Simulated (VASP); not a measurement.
# C in VASP: single point with LDA

Aim: the single point of C with LDA.

Program: VASP 6.6.1. These are calculated values, not measurements. Logs are shortened: lines on timing, memory, paths and dates and some standing lists are left out, and cuts for length are marked.

### Step 1. The cell of the first run

The cell holds a slab with vacuum, 2 atoms: a = 2.452 Å, b = 2.452 Å, c = 28.000 Å, α = 90.00°, β = 90.00°, γ = 120.00°.

### Step 2. Single point, LDA

INCAR

```
  ALGO = Normal
  DIPOL = 0.5 0.5 0.500
  EDIFF = 1E-6
  ENCUT = 520
  GGA = CA
  GGA_COMPAT = F
  IDIPOL = 3
  ISIF = 2
  ISMEAR = 0
  LASPH = T
  LCHARG = T
  LDIPOL = T
  LELF = T
  LREAL = F
  LVACPOTAV = T
  LVHAR = T
  LWAVE = F
  NBANDS = 11
  NELM = 120
  NELMDL = -8
  PREC = Accurate
  SIGMA = 0.1
```

KPOINTS

```
k-points
0
Gamma
  21 21 1
```

POSCAR

```
C
1.0
    2.4520000000      0.0000000000      0.0000000000
   -1.2260000000      2.1234942901      0.0000000000
    0.0000000000      0.0000000000     28.0000000000
C
2
Direct
    0.3333333333      0.6666666667      0.5000000000
    0.6666666667      0.3333333333      0.5000000000
```

Potentials or basis: VASP PAW LDA potentials, release 64 (C).

Launch:

```bash
$ cat potpaw_LDA.64/C/POTCAR > POTCAR
$ mpirun -np 1 vasp_std > vasp.out
```

OUTCAR:

```text
EDIFF = 1E-6
   ENCUT = 520
   GGA = CA
   ISIF = 2
   ISMEAR = 0
   LASPH = T
   LREAL = F
   NELM = 120
   NELMDL = -8
   PREC = Accurate

 ion  position               nearest neighbor table
   1  0.333  0.667  0.500-   2 1.42   2 1.42   2 1.42
   2  0.667  0.333  0.500-   1 1.42   1 1.42   1 1.42

  LATTYP: Found a hexagonal cell.
 ALAT       =     2.4520000000
 C/A-ratio  =    11.4192495922

  Lattice vectors:

 A1 = (   2.4520000000,   0.0000000000,   0.0000000000)
 A2 = (  -1.2260000000,   2.1234942901,   0.0000000000)
 A3 = (   0.0000000000,   0.0000000000,  28.0000000000)

Analysis of symmetry for initial positions (statically):
=====================================================================
 Subroutine PRICEL returns:
 Original cell was already a primitive cell.

 Routine SETGRP: Setting up the symmetry group for a
 hexagonal supercell.

 Subroutine GETGRP returns: Found 24 space group operations
 (whereof 24 operations were pure point group operations)
 out of a pool of 24 trial point group operations.

The static configuration has the point symmetry D_6h.

Analysis of symmetry for dynamics (positions and initial velocities):
=====================================================================
 Subroutine PRICEL returns:
 Original cell was already a primitive cell.

 Routine SETGRP: Setting up the symmetry group for a
 hexagonal supercell.

 Subroutine GETGRP returns: Found 24 space group operations
 (whereof 24 operations were pure point group operations)
 out of a pool of 24 trial point group operations.

The dynamic configuration has the point symmetry D_6h.

 Subroutine INISYM returns: Found 24 space group operations
 (whereof 24 operations are pure point group operations),
 and found     1 'primitive' translations

----------------------------------------------------------------------------------------

                                     Primitive cell

  volume of cell :     145.7906

  direct lattice vectors                    reciprocal lattice vectors
     2.452000000  0.000000000  0.000000000     0.407830343  0.235460958  0.000000000
    -1.226000000  2.123494290  0.000000000     0.000000000  0.470921916  0.000000000
     0.000000000  0.000000000 28.000000000     0.000000000  0.000000000  0.035714286

  length of vectors
     2.452000000  2.452000000 28.000000000     0.470921916  0.470921916  0.035714286

  position of ions in fractional coordinates (direct lattice)
     0.333333333  0.666666667  0.500000000
     0.666666667  0.333333333  0.500000000

  ion indices of the primitive-cell ions
   primitive index   ion index
                 1           1
                 2           2

----------------------------------------------------------------------------------------

 KPOINTS: k-points

Automatic generation of k-mesh.
 Grid dimensions read from file:
 generate k-points for:   21   21    1

 Generating k-lattice:

  Cartesian coordinates                     Fractional coordinates (reciprocal lattice)
     0.019420493  0.011212427  0.000000000     0.047619048  0.000000000  0.000000000
     0.000000000  0.022424853  0.000000000     0.000000000  0.047619048  0.000000000
     0.000000000  0.000000000  0.035714286     0.000000000  0.000000000  1.000000000

  Length of vectors
     0.022424853  0.022424853  0.035714286

  Shift w.r.t. Gamma in fractional coordinates (k-lattice)
     0.000000000  0.000000000  0.000000000

 Subroutine IBZKPT returns following result:
 ===========================================

 Found     48 irreducible k-points:

 Following reciprocal coordinates:
            Coordinates               Weight
  0.000000  0.000000  0.000000      1.000000
  0.047619 -0.000000  0.000000      6.000000
  0.095238  0.000000  0.000000      6.000000
  0.142857  0.000000  0.000000      6.000000
  0.190476  0.000000  0.000000      6.000000
  0.238095  0.000000  0.000000      6.000000
[... 16 lines left out ...]
  0.142857  0.095238  0.000000     12.000000
  0.190476  0.095238  0.000000     12.000000
 [... further k-points ...]
   k-points           NKPTS =     48   k-points in BZ     NKDIM =     48   number of bands    NBANDS=     11
   number of dos      NEDOS =    301   number of ions     NIONS =      2
   total plane-waves  NPLWV =  68040
   dimension x,y,z NGX =    18 NGY =   18 NGZ =  210
   dimension x,y,z NGXF=    36 NGYF=   36 NGZF=  420
   ions per type =               2
   NGX,Y,Z   is equivalent  to a cutoff of  12.20, 12.20, 12.47 a.u.
   NGXF,Y,Z  is equivalent  to a cutoff of  24.41, 24.41, 24.94 a.u.
 SYSTEM =  unknown system
   PREC   = accura    normal or accurate (medium, high low for compatibility)
   ISTART =      0    job   : 0-new  1-cont  2-samecut
   ICHARG =      2    charge: 1-file 2-atom 10-const
   ISPIN  =      1    spin polarized calculation?
   LNONCOLLINEAR =      F non collinear calculations
   LSORBIT =      F    spin-orbit coupling
   LASPH  =      T    aspherical Exc in radial PAW
   ENCUT  =  520.0 eV  38.22 Ry    6.18 a.u.   4.56  4.56 52.06*2*pi/ulx,y,z
   NELM   =    120;   NELMIN=  2; NELMDL= -8     # of ELM steps
   EDIFF  = 0.1E-05   stopping-criterion for ELM
   LREAL  =      F    real-space projection
   EDIFFG = 0.1E-04   stopping-criterion for IOM
   NSW    =      0    number of steps for IOM
   IBRION =     -1    ionic relax: 0-MD 1-quasi-New 2-CG
   NFREE  =      0    steps in history (QN), initial steepest desc. (CG)
   ISIF   =      2    stress and relaxation
   ISYM   =      2    0-nonsym 1-usesym 2-fastsym
   POTIM  = 0.5000    time-step for ionic-motion
   TEBEG  =    0.0;   TEEND  =   0.0 temperature during run
   PSTRESS=    0.0 pullay stress
   NELECT =       8.0000    total number of electrons
   NUPDOWN=      -1.0000    fix difference up-down
   EMIN   =  10.00;   EMAX   =-10.00  energy-range for DOS
   EFERMI =   0.00;   METHOD = LEGACY
   ISMEAR =     0;   SIGMA  =   0.10  broadening in eV -4-tet -1-fermi 0-gaus
   EFERMI_NEDOS =   21; number of points for ismear=-14 and -15
   IALGO  =     38    algorithm
   IMIX   =      4    mixing-type and parameters
     AMIX     =   0.40;   BMIX     =  1.00
     AMIX_MAG =   1.60;   BMIX_MAG =  1.00
  volume/ion in A,a.u.               =      72.90       491.92
  Fermi-wavevector in a.u.,A,eV,Ry     =   0.622102  1.175602  5.265604  0.387011
  Thomas-Fermi vector in A             =   1.681840
   LORBIT       =      0    0 simple, 1 ext, 2 COOP (PROOUT), +10 PAW based schemes
   GGA     = CA    functional components
   LHFCALC =     F    Hartree Fock is set to
   AEXX    =    0.0000 exact exchange contribution
   IVDW    =     0    specifies the selected vdW correction
   LEPSILON=     F    determine dielectric tensor
   LRPA    =     F    only Hartree local field effects (RPA)
 non-spin polarized calculation
 Gauss-broadening in eV      SIGMA  =   0.10
  energy-cutoff  :      520.00
  volume of cell :      145.79
 maximum number of plane-waves:      3976
   NGX =  9   NGY =  9   NGZ =105

 number of electron       7.9999997 magnetization

 dipolmoment           0.000000      0.000000     -0.000000 electrons x Angstroem

 Free energy of the ion-electron system (eV)
  ---------------------------------------------------
  ext. energy  EPLUGINS =         0.00000000
  ---------------------------------------------------
  free energy    TOTEN  =       -20.17524365 eV

  energy without entropy =      -20.17473191  energy(sigma->0) =      -20.17498778

 E-fermi :  -3.3988     XC(G=0):  -1.6170

 val. band max:       -3.3988167973   @ k =   0.3333   0.3333   0.0000
 cond. band min:      -3.3988167922   @ k =   0.3333   0.3333   0.0000
 fundamental gap:      0.0000000051
 Fermi energy:        -3.3988167942

 k-point     1 :       0.0000    0.0000    0.0000
  band No.  band energies     occupation
      1     -22.8336      2.00000
      2     -11.1537      2.00000
      3      -6.4306      2.00000
      4      -6.4306      2.00000
      5      -0.0429      0.00000
      6       0.8859      0.00000
      7       1.1094      0.00000
      8       1.4850      0.00000
      9       1.7419      0.00000
     10       2.4888      0.00000
     11       2.8168      0.00000

 k-point     2 :       0.0476   -0.0000    0.0000
  band No.  band energies     occupation
      1     -22.7798      2.00000
      2     -11.0886      2.00000
      3      -6.6462      2.00000
      4      -6.5484      2.00000
      5       0.0301      0.00000
      6       0.9604      0.00000
      7       1.1850      0.00000
      8       1.5602      0.00000
      9       1.8171      0.00000
     10       2.5636      0.00000
     11       2.8915      0.00000

 k-point     3 :       0.0952    0.0000    0.0000
  band No.  band energies     occupation
      1     -22.6186      2.00000
      2     -10.8940      2.00000
      3      -7.2526      2.00000
      4      -6.8704      2.00000
      5       0.2490      0.00000
      6       1.1837      0.00000
      7       1.4117      0.00000
      8       1.7856      0.00000
      9       2.0427      0.00000
     10       2.7879      0.00000
     11       3.1159      0.00000

 k-point     4 :       0.1429    0.0000    0.0000
  band No.  band energies     occupation
      1     -22.3506      2.00000
      2     -10.5713      2.00000
      3      -8.1555      2.00000
      4      -7.3251      2.00000
      5       0.6140      0.00000
      6       1.5553      0.00000
      7       1.7896      0.00000
      8       2.1612      0.00000
      9       2.4188      0.00000
     10       3.1614      0.00000
     11       3.4897      0.00000

 k-point     5 :       0.1905    0.0000    0.0000
  band No.  band energies     occupation
      1     -21.9766      2.00000
      2     -10.1238      2.00000
      3      -9.2521      2.00000
      4      -7.8371      2.00000
      5       1.1246      0.00000
      6       2.0739      0.00000
      7       2.3187      0.00000
      8       2.6863      0.00000
      9       2.9452      0.00000
     10       3.6825      0.00000
     11       4.0117      0.00000
[... 211 lines left out ...]
 k-point    21 :       0.4762    0.0476    0.0000
  band No.  band energies     occupation
      1     -17.4536      2.00000
      2     -16.6201      2.00000
      3     -10.0300      2.00000
      4      -5.7359      2.00000
      5      -1.7737      0.00000
      6       4.4527      0.00000
      7       7.8990      0.00000
      8       7.9962      0.00000
      9       8.7501      0.00000
     10       9.1370      0.00000
     11       9.4973      0.00000

 k-point    22 :       0.0952    0.0952    0.0000
  band No.  band energies     occupation
      1     -22.1902      2.00000
      2     -10.3787      2.00000
      3      -8.4893      2.00000
      4      -7.7502      2.00000
      5       0.8333      0.00000
      6       1.7781      0.00000
      7       2.0164      0.00000
      8       2.3865      0.00000
      9       2.6446      0.00000
     10       3.3854      0.00000
     11       3.7147      0.00000

 k-point    23 :       0.1429    0.0952    0.0000
  band No.  band energies     occupation
      1     -21.8170      2.00000
      2      -9.9331      2.00000
      3      -9.4166      2.00000
      4      -8.3617      2.00000
      5       1.3444      0.00000
      6       2.2965      0.00000
      7       2.5455      0.00000
      8       2.9116      0.00000
      9       3.1712      0.00000
     10       3.9068      0.00000
     11       4.2385      0.00000

 k-point    24 :       0.1905    0.0952    0.0000
  band No.  band energies     occupation
      1     -21.3397      2.00000
      2     -10.5046      2.00000
      3      -9.3683      2.00000
      4      -8.9391      2.00000
      5       2.0002      0.00000
      6       2.9555      0.00000
      7       3.2257      0.00000
      8       3.5811      0.00000
      9       3.8480      0.00000
     10       3.9632      0.00000
     11       4.5830      0.00000

 [... further k-points ...]

------------------------ aborting loop because EDIFF is reached ----------------------------------------

  FORCE on cell =-STRESS in cart. coord.  units (eV):
  Direction    XX          YY          ZZ          XY          YZ          ZX
  --------------------------------------------------------------------------------------
  -------------------------------------------------------------------------------------
  Total       -0.2793782     -0.2793782     -0.0132803      0.0000000      0.0000000      0.0000000
  in kB       -3.0702489     -3.0702489     -0.1459451      0.0000000      0.0000000      0.0000000
  external PRESSURE =      -2.0954809 kB  Pullay stress =       0.0000000 kB

 VOLUME and BASIS-vectors are now :
 -----------------------------------------------------------------------------
  energy-cutoff  :      520.00
  volume of cell :      145.79
      direct lattice vectors                 reciprocal lattice vectors
     2.452000000  0.000000000  0.000000000     0.407830343  0.235460958  0.000000000
    -1.226000000  2.123494290  0.000000000     0.000000000  0.470921916  0.000000000
     0.000000000  0.000000000 28.000000000     0.000000000  0.000000000  0.035714286

 POSITION                                       TOTAL-FORCE (eV/Angst)
 -----------------------------------------------------------------------------------
     -0.00000      1.41566     14.00000         0.000000      0.000000      0.000000
      1.22600      0.70783     14.00000        -0.000000      0.000000      0.000000
 -----------------------------------------------------------------------------------
    total drift:                                0.000000     -0.000000      0.000000

  FREE ENERGIE OF THE ION-ELECTRON SYSTEM (eV)
  ---------------------------------------------------
  free  energy   TOTEN  =       -20.1752436465 eV

  energy  without entropy=      -20.1747319099  energy(sigma->0) =      -20.17498778

 vacuum level on the upper side and lower side of the slab         1.106         1.106
```

It took 1.7 min on 1 thread of Intel Xeon (Emerald Rapids), shared host; peak memory 0.22 GiB.

What came out:

| Quantity | Value |
| --- | --- |
| Free energy | -20.1752 eV |
| Band gap on the k mesh | zero (filled and empty bands touch) |
